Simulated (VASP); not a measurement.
# InAs (F-43m) in VASP: a series of runs

The runs below take InAs through single point, relaxation of cell and atoms, with PBE.

Program: VASP 6.6.1. These are calculated values, not measurements. Logs are shortened: lines on timing, memory, paths and dates and some standing lists are left out, and cuts for length are marked.

## (1) The cell of the first run

The structure is cubic, space group F-43m (No. 216). The conventional cell has a = 6.187 Å, b = 6.187 Å, c = 6.187 Å, α = 90.00°, β = 90.00°, γ = 90.00°. In (site symmetry -43m) has 4 As at 2.68 Å within 3.5 Å. Within 3.5 Å of As (site symmetry -43m) lie 4 In at 2.68 Å.

## (2) Single point, PBE

Contents of INCAR:

```
SYSTEM = InAs
PREC     = Accurate       ! precision mode
ENCUT    = 500            ! plane-wave cutoff, eV
EDIFF    = 1E-6           ! SCF threshold, eV
ISMEAR   = 0              ! smearing method
SIGMA    = 0.1            ! smearing width, eV
LREAL    = .False.        ! projectors in reciprocal space
LASPH    = .True.         ! aspherical terms in the spheres
NELM     = 120            ! most SCF steps
ALGO     = Normal         ! electronic algorithm
ISIF     = 2              ! what is computed and relaxed
LWAVE    = .False.        ! write WAVECAR
LCHARG   = .False.        ! write CHGCAR
GGA      = PE             ! functional
NBANDS   = 16             ! bands
GGA_COMPAT= .False.
```

Contents of KPOINTS:

```
Automatic mesh
0
Gamma
  12 12 12
  0 0 0
```

Contents of POSCAR:

```
InAs
1.0
    0.0000000000      3.0932930088      3.0932930088
    3.0932930088      0.0000000000      3.0932930088
    3.0932930088      3.0932930088      0.0000000000
In As
1 1
Direct
    0.2500000000      0.2500000000      0.2500000000
    0.0000000000      0.0000000000      0.0000000000
```

Potentials or basis: VASP PAW PBE potentials, release 64 (In_d, As).

On the command line:

```bash
$ cat potpaw_PBE.64/In_d/POTCAR potpaw_PBE.64/As/POTCAR > POTCAR
$ mpirun -np 1 vasp_std > vasp.out
```

OUTCAR:

```text
SYSTEM = InAs
   PREC = Accurate
   ENCUT = 500
   EDIFF = 1E-6
   ISMEAR = 0
   LREAL = .False.
   LASPH = .True.
   NELM = 120
   ISIF = 2
   GGA = PE

 ion  position               nearest neighbor table
   1  0.250  0.250  0.250-   2 2.68   2 2.68   2 2.68   2 2.68
   2  0.000  0.000  0.000-   1 2.68   1 2.68   1 2.68   1 2.68

  LATTYP: Found a face centered cubic cell.
 ALAT       =     6.1865860176

  Lattice vectors:

 A1 = (   0.0000000000,   3.0932930088,   3.0932930088)
 A2 = (   3.0932930088,   0.0000000000,   3.0932930088)
 A3 = (   3.0932930088,   3.0932930088,   0.0000000000)

Analysis of symmetry for initial positions (statically):
=====================================================================
 Subroutine PRICEL returns:
 Original cell was already a primitive cell.

 Routine SETGRP: Setting up the symmetry group for a
 face centered cubic supercell.

 Subroutine GETGRP returns: Found 24 space group operations
 (whereof 24 operations were pure point group operations)
 out of a pool of 48 trial point group operations.

The static configuration has the point symmetry T_d .

Analysis of symmetry for dynamics (positions and initial velocities):
=====================================================================
 Subroutine PRICEL returns:
 Original cell was already a primitive cell.

 Routine SETGRP: Setting up the symmetry group for a
 face centered cubic supercell.

 Subroutine GETGRP returns: Found 24 space group operations
 (whereof 24 operations were pure point group operations)
 out of a pool of 48 trial point group operations.

The dynamic configuration has the point symmetry T_d .

 Subroutine INISYM returns: Found 24 space group operations
 (whereof 24 operations are pure point group operations),
 and found     1 'primitive' translations

----------------------------------------------------------------------------------------

                                     Primitive cell

  volume of cell :      59.1961

  direct lattice vectors                    reciprocal lattice vectors
     0.000000000  3.093293009  3.093293009    -0.161640038  0.161640038  0.161640038
     3.093293009  0.000000000  3.093293009     0.161640038 -0.161640038  0.161640038
     3.093293009  3.093293009  0.000000000     0.161640038  0.161640038 -0.161640038

  length of vectors
     4.374576925  4.374576925  4.374576925     0.279968759  0.279968759  0.279968759

  position of ions in fractional coordinates (direct lattice)
     0.250000000  0.250000000  0.250000000
     0.000000000  0.000000000  0.000000000

  ion indices of the primitive-cell ions
   primitive index   ion index
                 1           1
                 2           2

----------------------------------------------------------------------------------------

 KPOINTS: Automatic mesh

Automatic generation of k-mesh.
 Grid dimensions read from file:
 generate k-points for:   12   12   12

 Generating k-lattice:

  Cartesian coordinates                     Fractional coordinates (reciprocal lattice)
    -0.013470003  0.013470003  0.013470003     0.083333333  0.000000000  0.000000000
     0.013470003 -0.013470003  0.013470003     0.000000000  0.083333333  0.000000000
     0.013470003  0.013470003 -0.013470003     0.000000000  0.000000000  0.083333333

  Length of vectors
     0.023330730  0.023330730  0.023330730

  Shift w.r.t. Gamma in fractional coordinates (k-lattice)
     0.000000000  0.000000000  0.000000000

 Subroutine IBZKPT returns following result:
 ===========================================

 Found     72 irreducible k-points:

 Following reciprocal coordinates:
            Coordinates               Weight
  0.000000  0.000000  0.000000      1.000000
  0.083333  0.000000  0.000000      8.000000
  0.166667  0.000000  0.000000      8.000000
  0.250000  0.000000  0.000000      8.000000
  0.333333  0.000000  0.000000      8.000000
  0.416667  0.000000  0.000000      8.000000
[... 16 lines left out ...]
  0.500000  0.166667  0.000000     24.000000
 -0.416667  0.166667  0.000000     24.000000
 [... further k-points ...]
   k-points           NKPTS =     72   k-points in BZ     NKDIM =     72   number of bands    NBANDS=     16
   number of dos      NEDOS =    301   number of ions     NIONS =      2
   total plane-waves  NPLWV =  32768
   dimension x,y,z NGX =    32 NGY =   32 NGZ =   32
   dimension x,y,z NGXF=    64 NGYF=   64 NGZF=   64
   ions per type =               1   1
   NGX,Y,Z   is equivalent  to a cutoff of  12.16, 12.16, 12.16 a.u.
   NGXF,Y,Z  is equivalent  to a cutoff of  24.32, 24.32, 24.32 a.u.
 SYSTEM =  InAs
   PREC   = accura    normal or accurate (medium, high low for compatibility)
   ISTART =      0    job   : 0-new  1-cont  2-samecut
   ICHARG =      2    charge: 1-file 2-atom 10-const
   ISPIN  =      1    spin polarized calculation?
   LNONCOLLINEAR =      F non collinear calculations
   LSORBIT =      F    spin-orbit coupling
   LASPH  =      T    aspherical Exc in radial PAW
   ENCUT  =  500.0 eV  36.75 Ry    6.06 a.u.   7.98  7.98  7.98*2*pi/ulx,y,z
   NELM   =    120;   NELMIN=  2; NELMDL= -5     # of ELM steps
   EDIFF  = 0.1E-05   stopping-criterion for ELM
   LREAL  =      F    real-space projection
   EDIFFG = 0.1E-04   stopping-criterion for IOM
   NSW    =      0    number of steps for IOM
   IBRION =     -1    ionic relax: 0-MD 1-quasi-New 2-CG
   NFREE  =      0    steps in history (QN), initial steepest desc. (CG)
   ISIF   =      2    stress and relaxation
   ISYM   =      2    0-nonsym 1-usesym 2-fastsym
   POTIM  = 0.5000    time-step for ionic-motion
   TEBEG  =    0.0;   TEEND  =   0.0 temperature during run
   PSTRESS=    0.0 pullay stress
   NELECT =      18.0000    total number of electrons
   NUPDOWN=      -1.0000    fix difference up-down
   EMIN   =  10.00;   EMAX   =-10.00  energy-range for DOS
   EFERMI =   0.00;   METHOD = LEGACY
   ISMEAR =     0;   SIGMA  =   0.10  broadening in eV -4-tet -1-fermi 0-gaus
   EFERMI_NEDOS =   21; number of points for ismear=-14 and -15
   IALGO  =     38    algorithm
   IMIX   =      4    mixing-type and parameters
     AMIX     =   0.40;   BMIX     =  1.00
     AMIX_MAG =   1.60;   BMIX_MAG =  1.00
  volume/ion in A,a.u.               =      29.60       199.74
  Fermi-wavevector in a.u.,A,eV,Ry     =   1.100866  2.080336 16.488993  1.211907
  Thomas-Fermi vector in A             =   2.237284
   LORBIT       =      0    0 simple, 1 ext, 2 COOP (PROOUT), +10 PAW based schemes
   GGA     = PE    functional components
   LHFCALC =     F    Hartree Fock is set to
   AEXX    =    0.0000 exact exchange contribution
   IVDW    =     0    specifies the selected vdW correction
   LEPSILON=     F    determine dielectric tensor
   LRPA    =     F    only Hartree local field effects (RPA)
 non-spin polarized calculation
 Gauss-broadening in eV      SIGMA  =   0.10
  energy-cutoff  :      500.00
  volume of cell :       59.20
 maximum number of plane-waves:      1524
   NGX = 15   NGY = 15   NGZ = 15

 number of electron      18.0000010 magnetization

 Free energy of the ion-electron system (eV)
  ---------------------------------------------------
  ext. energy  EPLUGINS =         0.00000000
  ---------------------------------------------------
  free energy    TOTEN  =        -7.71979860 eV

  energy without entropy =       -7.71964012  energy(sigma->0) =       -7.71971936

 E-fermi :   3.9057     XC(G=0):  -8.7961

 val. band max:        3.8405119467   @ k =   0.0000   0.0000   0.0000
 cond. band min:       4.4652504273   @ k =   0.0833   0.0000   0.0000
 fundamental gap:      0.6247384806
 Fermi energy:         3.9056693434

 k-point     1 :       0.0000    0.0000    0.0000
  band No.  band energies     occupation
      1     -10.4265      2.00000
      2     -10.4265      2.00000
      3     -10.4265      2.00000
      4     -10.3267      2.00000
      5     -10.3267      2.00000
      6      -7.6008      2.00000
[... 8 lines left out ...]
     15      13.3454      0.00000
     16      13.3454      0.00000

 k-point     2 :       0.0833    0.0000    0.0000
  band No.  band energies     occupation
      1     -10.4332      2.00000
      2     -10.4244      2.00000
      3     -10.4244      2.00000
      4     -10.3268      2.00000
      5     -10.3268      2.00000
      6      -7.5369      2.00000
[... 8 lines left out ...]
     15      12.8255      0.00000
     16      12.8255      0.00000

 k-point     3 :       0.1667    0.0000    0.0000
  band No.  band energies     occupation
      1     -10.4512      2.00000
      2     -10.4189      2.00000
      3     -10.4189      2.00000
      4     -10.3266      2.00000
      5     -10.3266      2.00000
      6      -7.3525      2.00000
[... 8 lines left out ...]
     15      12.3493      0.00000
     16      12.3493      0.00000

 k-point     4 :       0.2500    0.0000    0.0000
  band No.  band energies     occupation
      1     -10.4747      2.00000
      2     -10.4121      2.00000
      3     -10.4121      2.00000
      4     -10.3257      2.00000
      5     -10.3257      2.00000
      6      -7.0714      2.00000
[... 8 lines left out ...]
     15      12.3044      0.00000
     16      12.3044      0.00000
[... 324 lines left out ...]
 k-point    22 :       0.4167    0.1667    0.0000
  band No.  band energies     occupation
      1     -10.5189      2.00000
      2     -10.3972      2.00000
      3     -10.3926      2.00000
      4     -10.3334      2.00000
      5     -10.3175      2.00000
      6      -6.4648      2.00000
[... 8 lines left out ...]
     15      13.7193      0.00000
     16      14.3801      0.00000

 k-point    23 :       0.5000    0.1667    0.0000
  band No.  band energies     occupation
      1     -10.5270      2.00000
      2     -10.3963      2.00000
      3     -10.3911      2.00000
      4     -10.3296      2.00000
      5     -10.3185      2.00000
      6      -6.2378      2.00000
[... 8 lines left out ...]
     15      13.9773      0.00000
     16      14.4430      0.00000

 k-point    24 :      -0.4167    0.1667    0.0000
  band No.  band energies     occupation
      1     -10.5268      2.00000
      2     -10.3967      2.00000
      3     -10.3923      2.00000
      4     -10.3258      2.00000
      5     -10.3217      2.00000
      6      -6.2031      2.00000
[... 8 lines left out ...]
     15      13.3376      0.00000
     16      13.7582      0.00000

 [... further k-points ...]

------------------------ aborting loop because EDIFF is reached ----------------------------------------

  FORCE on cell =-STRESS in cart. coord.  units (eV):
  Direction    XX          YY          ZZ          XY          YZ          ZX
  --------------------------------------------------------------------------------------
  -------------------------------------------------------------------------------------
  Total        0.0168096      0.0168096      0.0168096      0.0000000      0.0000000      0.0000000
  in kB        0.4549606      0.4549606      0.4549606      0.0000000      0.0000000      0.0000000
  external PRESSURE =       0.4549606 kB  Pullay stress =       0.0000000 kB

 VOLUME and BASIS-vectors are now :
 -----------------------------------------------------------------------------
  energy-cutoff  :      500.00
  volume of cell :       59.20
      direct lattice vectors                 reciprocal lattice vectors
     0.000000000  3.093293009  3.093293009    -0.161640038  0.161640038  0.161640038
     3.093293009  0.000000000  3.093293009     0.161640038 -0.161640038  0.161640038
     3.093293009  3.093293009  0.000000000     0.161640038  0.161640038 -0.161640038

 POSITION                                       TOTAL-FORCE (eV/Angst)
 -----------------------------------------------------------------------------------
      1.54665      1.54665      1.54665         0.000000      0.000000      0.000000
      0.00000      0.00000      0.00000        -0.000000     -0.000000     -0.000000
 -----------------------------------------------------------------------------------
    total drift:                                0.000000      0.000000     -0.000000

  FREE ENERGIE OF THE ION-ELECTRON SYSTEM (eV)
  ---------------------------------------------------
  free  energy   TOTEN  =        -7.7197985993 eV

  energy  without entropy=       -7.7196401174  energy(sigma->0) =       -7.71971936
```

Run time: 38 s. Hardware: 1 thread of Intel Xeon 8481C, shared host; peak memory 0.22 GiB.

Results:

* Free energy: -7.7198 eV
* Pressure: 0.0 GPa
* Band gap on the k mesh: zero (filled and empty bands touch)

Caveat: semilocal functionals underestimate gaps, and a narrow one can read as zero; spin-orbit coupling is left out, which moves the levels of the heavy elements.

## (3) Relaxation of cell and atoms, PBE

This run uses another cell than the first one, of 28.47 Å³/atom.

Contents of INCAR:

```
PREC = Accurate
ENCUT = 500
EDIFF = 1E-7
ISMEAR = 0
SIGMA = 0.1
LREAL = False
LASPH = True
NELM = 120
ALGO = Normal
ISIF = 3
LWAVE = False
LCHARG = False
GGA = PE
IBRION = 2
NSW = 100
EDIFFG = -0.002
GGA_COMPAT = False
NELMIN = 4
```

Contents of KPOINTS:

```
regular mesh
0
Gamma
  12 12 12
```

Contents of POSCAR:

```
InAs
1.0
    0.0000000000      3.0535616600      3.0535616600
    3.0535616600      0.0000000000      3.0535616600
    3.0535616600      3.0535616600      0.0000000000
In As
1 1
Direct
    0.2500000000      0.2500000000      0.2500000000
    0.0000000000      0.0000000000      0.0000000000
```

Potentials or basis: VASP PAW PBE potentials, release 64 (In_d, As).

On the command line:

```bash
$ cat potpaw_PBE.64/In_d/POTCAR potpaw_PBE.64/As/POTCAR > POTCAR
$ mpirun -np 1 vasp_std > vasp.out
```

OUTCAR:

```text
PREC = Accurate
   ENCUT = 500
   EDIFF = 1E-7
   ISMEAR = 0
   LREAL = False
   LASPH = True
   NELM = 120
   ISIF = 3
   GGA = PE
   IBRION = 2
   NSW = 100
   EDIFFG = -0.002
   NELMIN = 4

 ion  position               nearest neighbor table
   1  0.250  0.250  0.250-   2 2.64   2 2.64   2 2.64   2 2.64
   2  0.000  0.000  0.000-   1 2.64   1 2.64   1 2.64   1 2.64

  LATTYP: Found a face centered cubic cell.
 ALAT       =     6.1071233200

  Lattice vectors:

 A1 = (   0.0000000000,   3.0535616600,   3.0535616600)
 A2 = (   3.0535616600,   0.0000000000,   3.0535616600)
 A3 = (   3.0535616600,   3.0535616600,   0.0000000000)

Analysis of symmetry for initial positions (statically):
=====================================================================
 Subroutine PRICEL returns:
 Original cell was already a primitive cell.

 Routine SETGRP: Setting up the symmetry group for a
 face centered cubic supercell.

 Subroutine GETGRP returns: Found 24 space group operations
 (whereof 24 operations were pure point group operations)
 out of a pool of 48 trial point group operations.

The static configuration has the point symmetry T_d .

Analysis of symmetry for dynamics (positions and initial velocities):
=====================================================================
 Subroutine PRICEL returns:
 Original cell was already a primitive cell.
[... 302 lines left out ...]

 Free energy of the ion-electron system (eV)
  ---------------------------------------------------
  ext. energy  EPLUGINS =         0.00000000
  ---------------------------------------------------
  free energy    TOTEN  =        -7.71943050 eV

  energy without entropy =       -7.71927193  energy(sigma->0) =       -7.71935122

 E-fermi :   3.8968     XC(G=0):  -8.7919

 val. band max:        3.8315885475   @ k =   0.0000   0.0000   0.0000
 cond. band min:       4.4539003586   @ k =   0.0833   0.0000   0.0000
 fundamental gap:      0.6223118111
 Fermi energy:         3.8968290900

 k-point     1 :       0.0000    0.0000    0.0000
  band No.  band energies     occupation
      1     -10.4340      2.00000
      2     -10.4340      2.00000
      3     -10.4340      2.00000
      4     -10.3345      2.00000
      5     -10.3345      2.00000
      6      -7.6042      2.00000
      7       3.2845      2.00000
      8       3.8316      1.64381
      9       3.8316      1.64381
     10       3.8316      1.64381
     11       7.7045      0.00000
     12       7.7045      0.00000
     13       7.7045      0.00000
[... 354 lines left out ...]
  band No.  band energies     occupation
      1     -10.5338      2.00000
      2     -10.4042      2.00000
      3     -10.3999      2.00000
      4     -10.3337      2.00000
      5     -10.3295      2.00000
      6      -6.2094      2.00000
      7      -1.4948      2.00000
      8       1.6398      2.00000
      9       2.6915      2.00000
     10       5.8861      0.00000
     11       8.1437      0.00000
     12       9.1398      0.00000
     13      10.5077      0.00000

 [... further k-points ...]

------------------------ aborting loop because EDIFF is reached ----------------------------------------

  FORCE on cell =-STRESS in cart. coord.  units (eV):
  Direction    XX          YY          ZZ          XY          YZ          ZX
  --------------------------------------------------------------------------------------
  -------------------------------------------------------------------------------------
  Total        0.0002045      0.0002045      0.0002045      0.0000000      0.0000000     -0.0000000
  in kB        0.0055284      0.0055284      0.0055284      0.0000000      0.0000000     -0.0000000
  external PRESSURE =       0.0055284 kB  Pullay stress =       0.0000000 kB
[... 17 lines left out ...]
  FREE ENERGIE OF THE ION-ELECTRON SYSTEM (eV)
  ---------------------------------------------------
  free  energy   TOTEN  =        -7.7194305020 eV

  energy  without entropy=       -7.7192719291  energy(sigma->0) =       -7.71935122

 reached required accuracy - stopping structural energy minimisation
```

OSZICAR:

```text
N       E                     dE             d eps       ncg     rms          rms(c)
DAV:   1     0.104372078056E+03    0.10437E+03   -0.87959E+03  1872   0.151E+03
DAV:   2    -0.206776507923E+00   -0.10458E+03   -0.10198E+03  1927   0.319E+02
[... 48 lines left out ...]
DAV:   1    -0.771951329078E+01   -0.87620E-04   -0.21596E-03  2367   0.980E-01    0.582E-02
DAV:   2    -0.771944051144E+01    0.72779E-04   -0.15358E-04  2257   0.303E-01    0.211E-02
DAV:   3    -0.771942902496E+01    0.11486E-04   -0.38733E-05  2457   0.137E-01    0.115E-02
DAV:   4    -0.771942938360E+01   -0.35863E-06   -0.14420E-06  1912   0.127E-02    0.815E-03
DAV:   5    -0.771943006316E+01   -0.67957E-06   -0.16960E-07  2037   0.433E-03    0.327E-03
DAV:   6    -0.771943058261E+01   -0.51945E-06   -0.58274E-08  1305   0.322E-03    0.739E-04
DAV:   7    -0.771943050203E+01    0.80585E-07   -0.23749E-08   971   0.339E-03
   5 F= -.77194305E+01 E0= -.77193512E+01  d E =-.474179E-05
```

It took 1.8 min on 1 thread of Intel Xeon 8481C, shared host; peak memory 0.22 GiB.

What came out:

| Item | Value |
| --- | --- |
| Free energy | -7.7194 eV |
| Relaxed volume | 29.63 Å³/atom |
| Relaxed cell | a = 4.376 Å, b = 4.376 Å, c = 4.376 Å, α = 60.00°, β = 60.00°, γ = 60.00° |
| Space group after relaxing (to 0.1 Å) | F-43m (No. 216) |
| Energy gained by relaxing | 7.3 meV/atom |
| Ionic steps | 5 |
| Pressure after relaxing | 0.0 GPa |
| Band gap on the k mesh | zero (filled and empty bands touch) |

Step by step:
| step | energy change (eV) | largest force (eV/Å) | pressure (GPa) | volume (Å³) |
| --- | --- | --- | --- | --- |
| 1 | 0.0000 | 0.0000 | 2.12 | 56.94 |
| 2 | -0.0129 | 0.0000 | -0.67 | 60.11 |
| 3 | -0.0147 | 0.0000 | 0.01 | 59.25 |
| 4 | -0.0147 | 0.0000 | -0.03 | 59.30 |
| 5 | -0.0147 | 0.0000 | 0.00 | 59.25 |

Final structure:
```
CELL_PARAMETERS angstrom
0.00000 3.09428 3.09428
3.09428 0.00000 3.09428
3.09428 3.09428 0.00000
ATOMIC_POSITIONS crystal
In 0.25000 0.25000 0.25000
As 0.00000 0.00000 0.00000
```

Caveat: semilocal functionals underestimate gaps, and a narrow one can read as zero; spin-orbit coupling is left out, which moves the levels of the heavy elements.

The gap in the log of VASP goes by the Fermi energy; the results here count the filled bands.